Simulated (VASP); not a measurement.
Write the native input for VASP 6.6.1 that does the following.

```yaml
Task: single point
Functional: LDA
Potentials_or_basis: VASP PAW LDA potentials, release 64 (Ti_sv, H)
Cutoff: 520 eV
k_mesh: 18 × 18 × 18
Occupations: gaussian, width 0.15 eV
Spin: no spin polarisation
Dipole_correction: no
Further_INCAR_settings: ALGO = Normal; EDIFF = 1e-06; NBANDS = 14
```

The structure of TiH lies in POSCAR:

```
TiH
1.0
    0.0000000000      2.0516219871      2.0516219871
    2.1952355262      0.0000000000      2.0516219871
    2.1952355262      2.0516219871      0.0000000000
Ti H
1 1
Direct
   -0.0007636598      0.0007636598      0.0007636598
    0.5362639904      0.4637360096      0.4637360096
```

This cell differs from its parent crystal: atoms displaced along a vibrational mode, the cell strained.

The input as run:

INCAR

```
SYSTEM = TiH
PREC = Accurate ; ENCUT = 520
EDIFF = 1E-6 ; ISMEAR = 0
SIGMA = 0.15 ; LREAL = .FALSE.
LASPH = .TRUE. ; NELM = 80
ALGO = Normal ; ISIF = 2
LWAVE = .FALSE. ; LCHARG = .TRUE.
GGA = CA ; LELF = .TRUE.
LVHAR = .TRUE. ; NBANDS = 14
```

KPOINTS

```
Automatic mesh
0
G
  18 18 18
  0 0 0
```

Potentials or basis: VASP PAW LDA potentials, release 64 (Ti_sv, H).

The run is started by

```bash
$ cat potpaw_LDA.64/Ti_sv/POTCAR potpaw_LDA.64/H/POTCAR > POTCAR
$ mpirun -np 1 vasp_std > vasp.out
```

It gave:

```
Pressure               : -8.8 GPa
Largest force          : 0.151 eV/Å
Band gap on the k mesh : zero (an odd number of electrons rules out a gap without spin polarisation)
```

Caveat: the cell differs from its parent crystal (atoms displaced along a vibrational mode, the cell strained); the cell stands under tension; an odd number of electrons without spin polarisation forces a metal; a magnetic or distorted state may lie lower.

Wall time 34 s on 1 thread of Intel(R) Xeon(R) 6975P-C (Granite Rapids) (shared host), peak memory 0.23 GiB.
